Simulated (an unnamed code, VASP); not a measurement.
## CaSi3N2 in VASP and in the unnamed code

```
Ca Si N
1.0
     3.90545    0.00000    0.00000
     0.00000    3.90545    0.00000
     0.00000    0.00000    6.27680
Ca Si N
1 3 2
Direct
  0.00000 0.00000 0.50000
  0.50000 0.50000 0.00000
  0.00000 0.00000 0.00000
  0.50000 0.50000 0.50000
  0.00000 0.50000 0.35754
  0.50000 0.00000 0.64246
```

Change from the starting cell: species swapped into the Li3MnAs2 type (P-4m2, No. 115).

Alike in both runs: functional PBE; k mesh 4 × 4 × 4; occupations gaussian, width 0.1 eV; no spin polarisation.

The unnamed code relaxed the structure, and its values are those at the end. VASP's run is a single point on that final structure, the one shown.

|  | VASP | unnamed code |
| --- | --- | --- |
| version | VASP 6.6.1 | unnamed code |
| potentials or method | VASP PAW PBE potentials, release 64 (Ca_sv, Si, N) | scalar-relativistic, plane waves, PAW |
| plane-wave cutoff (eV) | 600 | 420 |
| valence electrons in the cell | 32 | 32 |

|  | VASP | unnamed code | unnamed code less VASP |
| --- | --- | --- | --- |
| gap on the k mesh at the Fermi level (eV) | none | none | - |
| pressure (GPa) | 0.3 | 0.0 | -0.29 |
| rms of the force components (eV/Å) | 0.021 | 0.003 | -0.0187 |

A gap of «none» marks a metal or a gap that the smearing closes.

The k mesh is coarse, so the values compare programs but aren't converged.

How long it took:

- unnamed code: 42 s of wall time on 1 thread of an Intel Xeon at 2.7 GHz, started by `dft run input.yaml --threads 1 --pin off --max-ram 2560MiB --backend cpu --events-out ev --progress --plain --runs-dir out`.

Each run was timed once on a shared host, so it is rough. The unnamed code's time covers its whole relaxation, of 9 steps. The unnamed code was a development build.
